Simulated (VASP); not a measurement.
# Ca (I4/mmm) in VASP: single point with LDA

Aim: the single point of Ca with LDA.

Program: VASP 6.6.1. These are calculated values, not measurements. Logs are shortened: lines on timing, memory, paths and dates and some standing lists are left out, and cuts for length are marked.

**1. The cell of the first run**

It takes space group I4/mmm (No. 139, tetragonal). Conventional cell: a = 5.029 Å, b = 5.029 Å, c = 3.555 Å, α = 90.00°, β = 90.00°, γ = 90.00°. Ca (site symmetry 4/mmm) has 10 Ca at 3.56 to 3.98 Å within 4.7 Å.

**2. Single point, LDA**

The input, INCAR:

```
SYSTEM = Ca
PREC = Accurate
ENCUT = 520
EDIFF = 1E-6
ISMEAR = 0
SIGMA = 0.15
LREAL = .FALSE.
LASPH = .TRUE.
NELM = 80
ALGO = Fast
ISIF = 2
LWAVE = .FALSE.
LCHARG = .FALSE.
GGA = CA
NBANDS = 11
```

The input, KPOINTS:

```
regular mesh
0
G
  16 16 16
  0 0 0
```

The input, POSCAR:

```
Ca
1.0
   -2.5144415644      2.5144415644      1.7777101860
    2.5144415644     -2.5144415644      1.7777101860
    2.5144415644      2.5144415644     -1.7777101860
Ca
1
Direct
    0.0000000000      0.0000000000      0.0000000000
```

Potentials or basis: VASP PAW LDA potentials, release 64 (Ca_sv).

Run with:

```sh
$ cat potpaw_LDA.64/Ca_sv/POTCAR > POTCAR
$ mpirun -np 1 vasp_std > vasp.out
```

OUTCAR:

```text
SYSTEM = Ca
   PREC = Accurate
   ENCUT = 520
   EDIFF = 1E-6
   ISMEAR = 0
   LREAL = .FALSE.
   LASPH = .TRUE.
   NELM = 80
   ISIF = 2
   GGA = CA

 ion  position               nearest neighbor table
   1  0.000  0.000  0.000-

  LATTYP: Found a body centered tetragonal cell.
 ALAT       =     5.0288831288
 C/A-ratio  =     0.7070000000

  Lattice vectors:

 A1 = (  -2.5144415644,   2.5144415644,   1.7777101860)
 A2 = (   2.5144415644,  -2.5144415644,   1.7777101860)
 A3 = (   2.5144415644,   2.5144415644,  -1.7777101860)

Analysis of symmetry for initial positions (statically):
=====================================================================
 Subroutine PRICEL returns:
 Original cell was already a primitive cell.

 Routine SETGRP: Setting up the symmetry group for a
 body centered tetragonal supercell.

 Subroutine GETGRP returns: Found 16 space group operations
 (whereof 16 operations were pure point group operations)
 out of a pool of 16 trial point group operations.

The static configuration has the point symmetry D_4h.

Analysis of symmetry for dynamics (positions and initial velocities):
=====================================================================
 Subroutine PRICEL returns:
 Original cell was already a primitive cell.

 Routine SETGRP: Setting up the symmetry group for a
 body centered tetragonal supercell.

 Subroutine GETGRP returns: Found 16 space group operations
 (whereof 16 operations were pure point group operations)
 out of a pool of 16 trial point group operations.

The dynamic configuration has the point symmetry D_4h.

 Subroutine INISYM returns: Found 16 space group operations
 (whereof 16 operations are pure point group operations),
 and found     1 'primitive' translations

----------------------------------------------------------------------------------------

                                     Primitive cell

  volume of cell :      44.9577

  direct lattice vectors                    reciprocal lattice vectors
    -2.514441564  2.514441564  1.777710186     0.000000000  0.198851310  0.281260694
     2.514441564 -2.514441564  1.777710186     0.198851310  0.000000000  0.281260694
     2.514441564  2.514441564 -1.777710186     0.198851310  0.198851310  0.000000000

  length of vectors
     3.975561126  3.975561126  3.975561126     0.344455253  0.344455253  0.281218220

  position of ions in fractional coordinates (direct lattice)
     0.000000000  0.000000000  0.000000000

  ion indices of the primitive-cell ions
   primitive index   ion index
                 1           1

----------------------------------------------------------------------------------------

 KPOINTS: regular mesh

Automatic generation of k-mesh.
 Grid dimensions read from file:
 generate k-points for:   16   16   16

 Generating k-lattice:

  Cartesian coordinates                     Fractional coordinates (reciprocal lattice)
     0.000000000  0.012428207  0.017578793     0.062500000  0.000000000 -0.000000000
     0.012428207  0.000000000  0.017578793     0.000000000  0.062500000 -0.000000000
     0.012428207  0.012428207  0.000000000     0.000000000  0.000000000  0.062500000

  Length of vectors
     0.021528453  0.021528453  0.017576139

  Shift w.r.t. Gamma in fractional coordinates (k-lattice)
     0.000000000  0.000000000  0.000000000

 Subroutine IBZKPT returns following result:
 ===========================================

 Found    349 irreducible k-points:

 Following reciprocal coordinates:
            Coordinates               Weight
  0.000000  0.000000  0.000000      1.000000
  0.062500  0.000000  0.000000      8.000000
  0.125000  0.000000  0.000000      8.000000
  0.187500  0.000000 -0.000000      8.000000
  0.250000  0.000000  0.000000      8.000000
  0.312500  0.000000  0.000000      8.000000
[... 16 lines left out ...]
 -0.125000  0.062500  0.000000     16.000000
 -0.062500  0.062500  0.000000      4.000000
 [... further k-points ...]
   k-points           NKPTS =    349   k-points in BZ     NKDIM =    349   number of bands    NBANDS=     11
   number of dos      NEDOS =    301   number of ions     NIONS =      1
   total plane-waves  NPLWV =  27000
   dimension x,y,z NGX =    30 NGY =   30 NGZ =   30
   dimension x,y,z NGXF=    60 NGYF=   60 NGZF=   60
   ions per type =               1
   NGX,Y,Z   is equivalent  to a cutoff of  12.55, 12.55, 12.55 a.u.
   NGXF,Y,Z  is equivalent  to a cutoff of  25.09, 25.09, 25.09 a.u.
 SYSTEM =  Ca
   PREC   = accura    normal or accurate (medium, high low for compatibility)
   ISTART =      0    job   : 0-new  1-cont  2-samecut
   ICHARG =      2    charge: 1-file 2-atom 10-const
   ISPIN  =      1    spin polarized calculation?
   LNONCOLLINEAR =      F non collinear calculations
   LSORBIT =      F    spin-orbit coupling
   LASPH  =      T    aspherical Exc in radial PAW
   ENCUT  =  520.0 eV  38.22 Ry    6.18 a.u.   7.39  7.39  7.39*2*pi/ulx,y,z
   NELM   =     80;   NELMIN=  2; NELMDL= -5     # of ELM steps
   EDIFF  = 0.1E-05   stopping-criterion for ELM
   LREAL  =      F    real-space projection
   EDIFFG = 0.1E-04   stopping-criterion for IOM
   NSW    =      0    number of steps for IOM
   IBRION =     -1    ionic relax: 0-MD 1-quasi-New 2-CG
   NFREE  =      0    steps in history (QN), initial steepest desc. (CG)
   ISIF   =      2    stress and relaxation
   ISYM   =      2    0-nonsym 1-usesym 2-fastsym
   POTIM  = 0.5000    time-step for ionic-motion
   TEBEG  =    0.0;   TEEND  =   0.0 temperature during run
   PSTRESS=    0.0 pullay stress
   NELECT =      10.0000    total number of electrons
   NUPDOWN=      -1.0000    fix difference up-down
   EMIN   =  10.00;   EMAX   =-10.00  energy-range for DOS
   EFERMI =   0.00;   METHOD = LEGACY
   ISMEAR =     0;   SIGMA  =   0.15  broadening in eV -4-tet -1-fermi 0-gaus
   EFERMI_NEDOS =   21; number of points for ismear=-14 and -15
   IALGO  =     68    algorithm
   IMIX   =      4    mixing-type and parameters
     AMIX     =   0.40;   BMIX     =  1.00
     AMIX_MAG =   1.60;   BMIX_MAG =  1.00
  volume/ion in A,a.u.               =      44.96       303.39
  Fermi-wavevector in a.u.,A,eV,Ry     =   0.991913  1.874443 13.386649  0.983891
  Thomas-Fermi vector in A             =   2.123688
   LORBIT       =      0    0 simple, 1 ext, 2 COOP (PROOUT), +10 PAW based schemes
   GGA     = CA    functional components
   LHFCALC =     F    Hartree Fock is set to
   AEXX    =    0.0000 exact exchange contribution
   IVDW    =     0    specifies the selected vdW correction
   LEPSILON=     F    determine dielectric tensor
   LRPA    =     F    only Hartree local field effects (RPA)
 non-spin polarized calculation
 RMM-DIIS sequential band-by-band and
 Gauss-broadening in eV      SIGMA  =   0.15
  energy-cutoff  :      520.00
  volume of cell :       44.96
 maximum number of plane-waves:      1235
 NGX is ok and might be reduce to    30

 number of electron      10.0000000 magnetization

 number of electron       9.9999999 magnetization

 Free energy of the ion-electron system (eV)
  ---------------------------------------------------
  ext. energy  EPLUGINS =         0.00000000
  ---------------------------------------------------
  free energy    TOTEN  =        -2.02693218 eV

  energy without entropy =       -2.01319165  energy(sigma->0) =       -2.02006192

 E-fermi :   1.4855     XC(G=0):  -7.7457

 val. band max:        1.4844106389   @ k =   0.5000   0.5000   0.4375
 cond. band min:       1.4885555614   @ k =  -0.3750   0.4375   0.0625
 fundamental gap:      0.0041449225
 Fermi energy:         1.4854542231

 k-point     1 :       0.0000    0.0000    0.0000
  band No.  band energies     occupation
      1     -40.2051      2.00000
      2     -21.4222      2.00000
      3     -21.4222      2.00000
      4     -21.3884      2.00000
      5      -2.3635      2.00000
      6       2.7653      0.00000
      7       3.2952      0.00000
      8       4.5334      0.00000
      9       4.5334      0.00000
     10       5.1078      0.00000
     11       9.5567      0.00000

 k-point     2 :       0.0625    0.0000    0.0000
  band No.  band energies     occupation
      1     -40.2042      2.00000
      2     -21.4233      2.00000
      3     -21.4230      2.00000
      4     -21.3963      2.00000
      5      -2.2817      2.00000
      6       2.7905      0.00000
      7       3.3364      0.00000
      8       4.4575      0.00000
      9       4.4642      0.00000
     10       5.0716      0.00000
     11       9.6228      0.00000

 k-point     3 :       0.1250    0.0000    0.0000
  band No.  band energies     occupation
      1     -40.2016      2.00000
      2     -21.4294      2.00000
      3     -21.4254      2.00000
      4     -21.4159      2.00000
      5      -2.0398      2.00000
      6       2.8484      0.00000
      7       3.4320      0.00000
      8       4.2786      0.00000
      9       4.3073      0.00000
     10       4.9837      0.00000
     11       9.7011      0.00000

 k-point     4 :       0.1875    0.0000   -0.0000
  band No.  band energies     occupation
      1     -40.1977      2.00000
      2     -21.4584      2.00000
      3     -21.4290      2.00000
      4     -21.4250      2.00000
      5      -1.6485      2.00000
      6       2.8781      0.00000
      7       3.4409      0.00000
      8       4.1917      0.00000
      9       4.1932      0.00000
     10       4.8725      0.00000
     11       9.6218      0.00000
[... 239 lines left out ...]
 k-point    22 :      -0.1875    0.0625    0.0000
  band No.  band energies     occupation
      1     -40.2008      2.00000
      2     -21.4394      2.00000
      3     -21.4261      2.00000
      4     -21.4161      2.00000
      5      -1.8860      2.00000
      6       2.7953      0.00000
      7       3.3444      0.00000
      8       4.2431      0.00000
      9       4.4661      0.00000
     10       4.9175      0.00000
     11       9.0598      0.00000

 k-point    23 :      -0.1250    0.0625    0.0000
  band No.  band energies     occupation
      1     -40.2036      2.00000
      2     -21.4308      2.00000
      3     -21.4225      2.00000
      4     -21.3972      2.00000
      5      -2.1770      2.00000
      6       2.7733      0.00000
      7       3.2845      0.00000
      8       4.4329      0.00000
      9       4.5385      0.00000
     10       5.0082      0.00000
     11       9.1602      0.00000

 k-point    24 :      -0.0625    0.0625    0.0000
  band No.  band energies     occupation
      1     -40.2048      2.00000
      2     -21.4260      2.00000
      3     -21.4219      2.00000
      4     -21.3889      2.00000
      5      -2.3107      2.00000
      6       2.7612      0.00000
      7       3.2692      0.00000
      8       4.5222      0.00000
      9       4.5646      0.00000
     10       5.0699      0.00000
     11       9.3182      0.00000

 [... further k-points ...]
[... 5 lines left out ...]
  --------------------------------------------------------------------------------------
  -------------------------------------------------------------------------------------
  Total       -1.0485071     -1.0485071      0.5659266      0.0000000      0.0000000      0.0000000
  in kB      -37.3661125    -37.3661125     20.1681765      0.0000000      0.0000000      0.0000000
  external PRESSURE =     -18.1880162 kB  Pullay stress =       0.0000000 kB

 VOLUME and BASIS-vectors are now :
 -----------------------------------------------------------------------------
  energy-cutoff  :      520.00
  volume of cell :       44.96
      direct lattice vectors                 reciprocal lattice vectors
    -2.514441564  2.514441564  1.777710186     0.000000000  0.198851310  0.281260694
     2.514441564 -2.514441564  1.777710186     0.198851310  0.000000000  0.281260694
     2.514441564  2.514441564 -1.777710186     0.198851310  0.198851310  0.000000000

 POSITION                                       TOTAL-FORCE (eV/Angst)
 -----------------------------------------------------------------------------------
      0.00000      0.00000      0.00000         0.000000     -0.000000      0.000000
 -----------------------------------------------------------------------------------
    total drift:                               -0.000000     -0.000000      0.000000

  FREE ENERGIE OF THE ION-ELECTRON SYSTEM (eV)
  ---------------------------------------------------
  free  energy   TOTEN  =        -2.0269321849 eV

  energy  without entropy=       -2.0131916478  energy(sigma->0) =       -2.02006192
```

Run time: 2.7 min. Hardware: 1 thread of Intel Xeon 8481C, shared host; peak memory 0.28 GiB.

Results:

* Free energy: -2.0269 eV
* Pressure: -1.8 GPa
* Band gap on the k mesh: zero (bands 5 and 6 overlap by 1.05 eV)

Stress tensor (GPa, compression positive):
```
-3.74  0.00  0.00
 0.00 -3.74  0.00
 0.00  0.00  2.02
```

Caveat: the stress differs along the axes, from -4 to 2 GPa.
